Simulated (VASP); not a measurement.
Write the native input for VASP 6.6.1 that does the following.

- Task: relaxation of cell and atoms
- Functional: PBE
- Dispersion: D4
- Potentials or basis: VASP PAW PBE potentials, release 64 (W_sv, S)
- Cutoff: 600 eV
- k mesh: 8 × 8 × 8
- Occupations: fermi-dirac, width 0.02 eV
- Spin: no spin polarisation
- Dipole correction: no
- Further INCAR settings: ALGO = Normal; EDIFF = 1e-06; IBRION = 2; EDIFFG = -0.005; NSW = 80; ISIF = 3

The structure of WS2 lies in POSCAR:

```
WS2
1.0
    1.5787673149      0.9115017342      6.0415736055
   -1.5787673149      0.9115017342      6.0415736055
    0.0000000000     -1.8230034685      6.0415736055
W S
1 2
Direct
   -0.0000231004     -0.0000231004     -0.0000231004
    0.4201088910      0.4201088910      0.4201088910
    0.2465808761      0.2465808761      0.2465808761
```

One way to write it, as run:

INCAR

```
SYSTEM = WS2
PREC     = Accurate       ! precision mode
ENCUT    = 600            ! plane-wave cutoff, eV
EDIFF    = 1E-6           ! SCF threshold, eV
ISMEAR   = -1             ! smearing method
SIGMA    = 0.02           ! smearing width, eV
LREAL    = .False.        ! projectors in reciprocal space
LASPH    = .True.         ! aspherical terms in the spheres
NELM     = 100            ! most SCF steps
ALGO     = Normal         ! electronic algorithm
ISIF     = 3              ! what is computed and relaxed
LWAVE    = .False.        ! write WAVECAR
LCHARG   = .False.        ! write CHGCAR
GGA      = PE             ! functional
IVDW     = 13             ! dispersion correction
IBRION   = 2              ! ionic algorithm
NSW      = 80             ! ionic steps
EDIFFG   = -0.005         ! ionic threshold
```

KPOINTS

```
regular mesh
0
Gamma
  8 8 8
  0 0 0
```

Potentials or basis: VASP PAW PBE potentials, release 64 (W_sv, S).

Launch:

```bash
$ cat potpaw_PBE.64/W_sv/POTCAR potpaw_PBE.64/S/POTCAR > POTCAR
$ mpirun -np 1 vasp_std > vasp.out
```

It gave:

```json
{
  "Relaxed volume": "17.48 Å³/atom",
  "Relaxed cell": "a = 6.334 Å, b = 6.334 Å, c = 6.334 Å, α = 28.88°, β = 28.88°, γ = 28.88°",
  "Space group after relaxing (to 0.1 Å)": "R3m (No. 160)",
  "Energy gained by relaxing": "0.1 meV/atom",
  "Ionic steps": "20",
  "Pressure after relaxing": "0.0 GPa",
  "Largest force after relaxing": "0.005 eV/Å",
  "Band gap on the k mesh": "1.10 eV (least direct gap 2.23 eV)",
  "Dispersion energy per atom": "-0.449 eV"
}
```

Caveat: spin-orbit coupling is left out, which moves the levels of the heavy elements.

Run time: 49 min on 1 thread of Intel Xeon 8259CL (shared host), peak memory 0.4 GiB.
